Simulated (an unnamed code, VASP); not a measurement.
## SnS2: VASP beside the unnamed code

```
S Sn
1.0
     3.73800    0.00000    0.00000
    -1.86900    3.23720    0.00000
     0.00000    0.00000   31.91554
S Sn
2 1
Direct
  0.00000 0.00000 0.44988
  0.66667 0.33333 0.55015
  0.33333 0.66667 0.50001
```

Alike in both runs: task single point; functional PBE; dispersion D3(BJ); k mesh 9 × 9 × 1; occupations gaussian, width 0.02 eV; no spin polarisation.

|  | VASP | unnamed code |
| --- | --- | --- |
| version | VASP 6.6.1 | unnamed code |
| potentials or method | VASP PAW PBE potentials, release 64 (S, Sn_d), cutoff 400 eV | scalar-relativistic, plane waves, PAW |
| valence electrons in the cell | 26 | 26 |

```csv
,VASP,unnamed code,unnamed code less VASP
gap on the k mesh at the Fermi level (eV),1.20,1.20,+0.001
least direct gap on the mesh (eV),1.49,1.49,+0.001
rms of the force components (eV/Å),0.607,0.604,-0.0024
```

The unnamed code's warnings: structure snapped to symmetry.

How long it took:

- unnamed code: 4.2 s of wall time on 1 thread of an Intel Xeon Platinum 8488C (Sapphire Rapids), started by `dft run input.yaml --threads 1 --pin off --max-ram 3072MiB --backend cpu --events-out ev --progress --plain --runs-dir out`.

Each time is that of a single run on a shared host, so it is rough. A time includes anything else that the run computed. The unnamed code was a development build.
